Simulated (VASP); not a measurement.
Runs of VASP 6.6.1 on Ge. The structure is that of space group Fd-3m (No. 227), or close to it. The cells are those of the table. 

| cell | gap on the mesh (eV) | pressure (GPa) |
| --- | --- | --- |
| a = 4.071 Å, angles 60.0°, 2 atoms | none | -1.7 |
| a = 3.928 Å, angles 60.0°, 2 atoms | 0.36 | (a) |
| a = 4.105 Å, angles 60.0°, 2 atoms | none | -2.9 |
| a = 4.001 Å, angles 60.0°, 2 atoms | - | (b) |
| a = 3.891 Å, angles 60.0°, 2 atoms | 0.45 | 8.6 |

Alike in all rows: task single point; level PBE+D3(BJ); potentials or basis VASP PAW PBE potentials, release 64 (Ge_d); no spin polarisation; k mesh 6 × 6 × 6; cutoff (eV) 520; smearing fermi-dirac 0.05 eV.

Question: Estimate the missing entries.

Answer: (a) 5.8; (b) 1.4.

Caveats: pairwise dispersion overbinds metals, which lowers pressure and volume (some runs).

A k mesh can miss the band edges, and the runs leave out spin-orbit coupling on Ge.

A gap of «none» marks levels without a gap at the run's occupations.

Run times: 4 timed runs behind this (PBE+D3(BJ) single point; inputs of 2 atoms) took 8.3 to 10 s of wall time each, on one MPI rank of Intel Xeon 6975P-C (Granite Rapids). Launch command: `mpirun -np 1 vasp_std > vasp.out`. The hosts were shared, so the times are rough.
